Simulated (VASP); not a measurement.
# WS2 in VASP: a series of runs, part 2 of 2

VASP 6.6.1. Earlier steps stand in the parts before.

**3. Single point, LDA**

File INCAR:

```
SYSTEM = WS2
PREC = Accurate
ENCUT = 520
EDIFF = 1E-6
ISMEAR = 0
SIGMA = 0.01
LREAL = .FALSE.
LASPH = .TRUE.
NELM = 80
ALGO = Normal
ISIF = 2
LWAVE = .FALSE.
LCHARG = .FALSE.
GGA = CA
NBANDS = 49
```

File KPOINTS:

```
regular mesh
0
G
  12 12 2
  0 0 0
```

File POSCAR:

```
WS2
1.0
    3.1829541699      0.0000000000      0.0000000000
   -1.5914770850      2.7565191702      0.0000000000
    0.0000000000      0.0000000000     28.5322178600
W S
3 6
Direct
    0.6666666667      0.3333333333      0.4343616800
    0.6666666667      0.3333333333      0.8855337800
    0.0000000000      0.0000000000      0.6592864300
    0.6666666667      0.3333333333      0.6046252100
    0.0000000000      0.0000000000      0.3797102500
    0.0000000000      0.0000000000      0.8308482800
    0.6666666667      0.3333333333      0.7139522100
    0.0000000000      0.0000000000      0.4890304200
    0.0000000000      0.0000000000      0.9401857300
```

Potentials or basis: VASP PAW LDA potentials, release 64 (W_sv, S).

Command:

```bash
> cat potpaw_LDA.64/W_sv/POTCAR potpaw_LDA.64/S/POTCAR > POTCAR
> mpirun -np 1 vasp_std > vasp.out
```

OUTCAR:

```text
SYSTEM = WS2
   PREC = Accurate
   ENCUT = 520
   EDIFF = 1E-6
   ISMEAR = 0
   LREAL = .FALSE.
   LASPH = .TRUE.
   NELM = 80
   ISIF = 2
   GGA = CA

 ion  position               nearest neighbor table
   1  0.667  0.333  0.434-   5 2.41   5 2.41   5 2.41   8 2.41   8 2.41   8 2.41
   2  0.667  0.333  0.886-   9 2.41   9 2.41   9 2.41   6 2.41   6 2.41   6 2.41
   3  0.000  0.000  0.659-   4 2.41   4 2.41   4 2.41   7 2.41   7 2.41   7 2.41
   4  0.667  0.333  0.605-   3 2.41   3 2.41   3 2.41
   5  0.000  0.000  0.380-   1 2.41   1 2.41   1 2.41
   6  0.000  0.000  0.831-   2 2.41   2 2.41   2 2.41
   7  0.667  0.333  0.714-   3 2.41   3 2.41   3 2.41
   8  0.000  0.000  0.489-   1 2.41   1 2.41   1 2.41
   9  0.000  0.000  0.940-   2 2.41   2 2.41   2 2.41

  LATTYP: Found a hexagonal cell.
 ALAT       =     3.1829541699
 C/A-ratio  =     8.9640680754

  Lattice vectors:

 A1 = (   3.1829541699,   0.0000000000,   0.0000000000)
 A2 = (  -1.5914770850,   2.7565191702,   0.0000000000)
 A3 = (   0.0000000000,   0.0000000000,  28.5322178600)

Analysis of symmetry for initial positions (statically):
=====================================================================
 Subroutine PRICEL returns:
 Original cell was already a primitive cell.

 Routine SETGRP: Setting up the symmetry group for a
 hexagonal supercell.

 Subroutine GETGRP returns: Found  6 space group operations
 (whereof  6 operations were pure point group operations)
 out of a pool of 24 trial point group operations.

The static configuration has the point symmetry C_3v.

Analysis of symmetry for dynamics (positions and initial velocities):
=====================================================================
 Subroutine PRICEL returns:
 Original cell was already a primitive cell.

 Routine SETGRP: Setting up the symmetry group for a
 hexagonal supercell.

 Subroutine GETGRP returns: Found  6 space group operations
 (whereof  6 operations were pure point group operations)
[... 143 lines left out ...]
   AEXX    =    0.0000 exact exchange contribution
   IVDW    =     0    specifies the selected vdW correction
   LEPSILON=     F    determine dielectric tensor
   LRPA    =     F    only Hartree local field effects (RPA)
 non-spin polarized calculation
 Gauss-broadening in eV      SIGMA  =   0.01
  energy-cutoff  :      520.00
  volume of cell :      250.34
 maximum number of plane-waves:      6786
 NGX is ok and might be reduce to    24
   NGX = 11   NGY = 11   NGZ =107

 number of electron      78.0000002 magnetization

 Free energy of the ion-electron system (eV)
  ---------------------------------------------------
  ext. energy  EPLUGINS =         0.00000000
  ---------------------------------------------------
  free energy    TOTEN  =       -78.53571150 eV

  energy without entropy =      -78.53571150  energy(sigma->0) =      -78.53571150

 E-fermi :   2.6569     XC(G=0):  -7.6674

 val. band max:        2.5477529820   @ k =   0.0000   0.0000   0.0000
 cond. band min:       3.8654691297   @ k =   0.3333   0.3333   0.5000
 fundamental gap:      1.3177161477
 Fermi energy:         2.6569442463

 k-point     1 :       0.0000    0.0000    0.0000
  band No.  band energies     occupation
      1     -71.4522      2.00000
      2     -71.4514      2.00000
      3     -71.4513      2.00000
      4     -35.9607      2.00000
      5     -35.9600      2.00000
      6     -35.9597      2.00000
[... 1237 lines left out ...]
     48       6.0096      0.00000
     49       6.5739      0.00000

 [... further k-points ...]

------------------------ aborting loop because EDIFF is reached ----------------------------------------

  FORCE on cell =-STRESS in cart. coord.  units (eV):
  Direction    XX          YY          ZZ          XY          YZ          ZX
  --------------------------------------------------------------------------------------
  -------------------------------------------------------------------------------------
  Total       -6.3032735     -6.3032735     -3.9195596      0.0000000      0.0000000      0.0000000
  in kB      -40.3412916    -40.3412916    -25.0853937      0.0000000      0.0000000      0.0000000
  external PRESSURE =     -35.2559923 kB  Pullay stress =       0.0000000 kB

 VOLUME and BASIS-vectors are now :
 -----------------------------------------------------------------------------
  energy-cutoff  :      520.00
  volume of cell :      250.34
      direct lattice vectors                 reciprocal lattice vectors
     3.182954170  0.000000000  0.000000000     0.314173547  0.181388182  0.000000000
    -1.591477085  2.756519170  0.000000000     0.000000000  0.362776363  0.000000000
     0.000000000  0.000000000 28.532217860     0.000000000  0.000000000  0.035048099

 POSITION                                       TOTAL-FORCE (eV/Angst)
 -----------------------------------------------------------------------------------
      1.59148      0.91884     12.39330        -0.000000      0.000000     -0.004310
      1.59148      0.91884     25.26624         0.000000     -0.000000     -0.004742
      0.00000      0.00000     18.81090         0.000000     -0.000000      0.003862
      1.59148      0.91884     17.25130         0.000000     -0.000000      0.266331
      0.00000      0.00000     10.83398         0.000000     -0.000000      0.352883
      0.00000      0.00000     23.70594        -0.000000     -0.000000      0.276870
      1.59148      0.91884     20.37064         0.000000     -0.000000     -0.268318
      0.00000      0.00000     13.95312        -0.000000     -0.000000     -0.268460
      0.00000      0.00000     26.82558         0.000000     -0.000000     -0.354116
 -----------------------------------------------------------------------------------
    total drift:                               -0.000000      0.000000     -0.000277

  FREE ENERGIE OF THE ION-ELECTRON SYSTEM (eV)
  ---------------------------------------------------
  free  energy   TOTEN  =       -78.5357114951 eV

  energy  without entropy=      -78.5357114951  energy(sigma->0) =      -78.53571150
```

stdout:

```text
POSCAR found type information on POSCAR W S
 POSCAR found :  2 types and       9 ions
 scaLAPACK will be used
 LDA part: xc-table for (Slater(with rela. corr.)+CA(PZ))
 , standard interpolation
 POSCAR, INCAR and KPOINTS ok, starting setup
 FFT: planning ... GRIDC
 FFT: planning ... GRID_SOFT
 FFT: planning ... GRID
 WAVECAR not read
 entering main loop
```

It took 6.5 min on 1 thread of Intel Xeon Platinum 8488C (Sapphire Rapids), shared host; peak memory 0.5 GiB.

Results:

```
Free energy            : -78.5357 eV
Largest force          : 0.354 eV/Å
Band gap on the k mesh : 1.32 eV, indirect (least direct gap 1.75 eV)
```

Forces in eV/Å, atoms in the order of the input:
```
W    0.000  0.000 -0.004
W    0.000  0.000 -0.005
W    0.000  0.000  0.004
S    0.000  0.000  0.266
S    0.000  0.000  0.353
S    0.000  0.000  0.277
S    0.000  0.000 -0.268
S    0.000  0.000 -0.268
S    0.000  0.000 -0.354
```

Caveat: spin-orbit coupling is left out, which moves the levels of the heavy elements.

**4. Single point, RPBE**

File INCAR:

```
SYSTEM = WS2
PREC = Accurate ; ENCUT = 500
EDIFF = 1E-6 ; ISMEAR = -1
SIGMA = 0.05 ; LREAL = .False.
LASPH = .True. ; NELM = 120
ALGO = Normal ; ISIF = 2
LWAVE = .False. ; LCHARG = .True.
GGA = RP ; LELF = .True.
LVHAR = .True. ; NBANDS = 49
GGA_COMPAT = .False.
```

File KPOINTS:

```
regular mesh
0
Gamma
  10 10 1
  0 0 0
```

POSCAR is that of step 3.

Potentials or basis: VASP PAW PBE potentials, release 64 (W_sv, S).

Command:

```bash
> cat potpaw_PBE.64/W_sv/POTCAR potpaw_PBE.64/S/POTCAR > POTCAR
> mpirun -np 1 vasp_std > vasp.out
```

Run time: 11 min. Hardware: 1 thread of AMD EPYC 7R13, shared host; peak memory 0.37 GiB.

It converged, with:

```
Free energy            : -67.2981 eV
Largest force          : 0.443 eV/Å
Band gap on the k mesh : 1.53 eV, indirect (least direct gap 2.12 eV)
```

Forces in eV/Å, atoms in the order of the input:
```
W    0.000  0.000 -0.019
W    0.000  0.000  0.009
W    0.000  0.000  0.004
S    0.000  0.000 -0.292
S    0.000  0.000 -0.443
S    0.000  0.000 -0.289
S    0.000  0.000  0.299
S    0.000  0.000  0.289
S    0.000  0.000  0.441
```

Levels at points of the mesh, in eV from the valence-band top:
| k point | band 35 | band 36 | band 37 | band 38 | band 39 | band 40 | band 41 | band 42 | band 43 | band 44 |
| --- | --- | --- | --- | --- | --- | --- | --- | --- | --- | --- |
| (0.00, 0.00, 0.00) | -2.08 | -1.93 | -0.66 | -0.29 | 0.00 | 2.45 | 2.45 | 2.46 | 2.46 | 2.46 |
| (0.50, 0.00, 0.00) | -1.75 | -1.71 | -1.41 | -1.36 | -1.33 | 2.42 | 2.43 | 2.44 | 2.84 | 2.90 |

Caveat: the PAW data sets were made with another functional, which shifts forces and pressure a little; spin-orbit coupling is left out, which moves the levels of the heavy elements.

**5. Summary**

```tsv
task	level	potentials or basis	cell	k mesh	cutoff (eV)	smearing	gap on the mesh (eV)	largest force (eV/Å)
relaxation of cell and atoms	PBEsol	VASP PAW PBE potentials, release 64 (W_sv, S)	relaxed	7 × 7 × 1	600	fermi-dirac 0.05 eV	1.42	0.01
single point	LDA	VASP PAW LDA potentials, release 64 (W_sv, S)	as given	12 × 12 × 2	520	gaussian 0.01 eV	1.32	0.35
single point	RPBE	VASP PAW PBE potentials, release 64 (W_sv, S)	as given	10 × 10 × 1	500	fermi-dirac 0.05 eV	1.53	0.44
```

Alike in all rows: no spin polarisation.

Caveats: spin-orbit coupling is left out, which moves the levels of the heavy elements; the PAW data sets were made with another functional, which shifts forces and pressure a little (some runs).

Absolute energies hang on the potentials; compare differences alone.
